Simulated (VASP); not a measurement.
Zr: single point with PBE

The system is Zr.

```
Zr
1.0
     3.23200    0.00000    0.00000
    -1.61600    2.79899    0.00000
     0.00000    0.00000    5.14700
Zr
2
Cartesian
  0.0000 1.8660 1.2868
  1.6160 0.9330 3.8603
```

- Program: VASP 6.6.1
- Task: single point
- Functional: PBE
- Potentials or basis: VASP PAW PBE potentials, release 64 (Zr_sv)
- Cutoff: 500 eV
- k mesh: 6 × 6 × 4
- Occupations: gaussian, width 0.1 eV
- Spin: no spin polarisation

- Pressure: 0.3 GPa
- Band gap on the k mesh: zero (bands 12 and 13 overlap by 0.90 eV)

Stress tensor (GPa, compression positive):
```
0.03 0.00 0.00
0.00 0.03 0.00
0.00 0.00 0.84
```

Levels at points of the mesh, in eV from the Fermi level:
```csv
k point,band 8,band 9,band 10,band 11,band 12,band 13,band 14,band 15,band 16,band 17
"(0.00, 0.00, 0.00)",-26.40,-5.71,-3.09,0.81,0.81,0.96,1.12,1.51,1.51,2.08
"(0.50, 0.00, 0.00)",-26.50,-2.62,-2.56,-2.19,-0.27,0.48,0.73,1.41,4.84,5.25
"(0.00, 0.00, 0.50)",-26.47,-4.00,-4.00,-0.01,-0.01,0.72,0.72,0.72,0.72,3.90
"(0.50, 0.00, 0.50)",-26.63,-2.92,-2.92,-1.11,-1.11,1.57,1.57,2.15,2.15,5.08
```

Wall time 12 s on 1 thread of Intel Xeon 8481C, with other jobs on the host, peak memory 0.16 GiB.

Caveat: the k points lie up to 0.37 Å⁻¹ apart, too coarse for converged energies and pressures of a metal.
